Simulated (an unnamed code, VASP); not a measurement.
## Ni2H: VASP beside the unnamed code

```
Ni H
1.0
     1.26424    0.72991    4.14203
    -1.26424    0.72991    4.14203
     0.00000   -1.45982    4.14203
Ni H
2 1
Direct
  0.74727 0.74727 0.74727
  0.25273 0.25273 0.25273
  0.50000 0.50000 0.50000
```

Alike in both runs: task single point; functional PBEsol; k mesh 13 × 13 × 13; occupations fermi-dirac, width 0.05 eV; collinear spin.

|  | VASP | unnamed code |
| --- | --- | --- |
| version | VASP 6.6.1 | unnamed code |
| potentials or method | VASP PAW PBE potentials, release 64 (Ni, H), cutoff 520 eV | plane waves, PAW |
| valence electrons in the cell | 21 | 37 |

```tsv
	VASP	unnamed code	unnamed code less VASP
gap on the k mesh at the Fermi level (eV)	none	none	-
net moment per atom (μB)	0.10	0.11	+0.007
size of the moment on the site where the two differ most (μB)	0.16	0.17	+0.011
```

VASP's potentials were made for PBE, not for PBEsol. Site moments also hang on the region over which each program counts them. A gap of «none» marks a metal or a gap that the smearing closes. With one functional, cell and mesh, what is left measures potentials, basis and numerics. VASP's potentials hold 21 valence electrons a cell and the unnamed code's 37, so a difference there can come from the potentials and not from the codes.
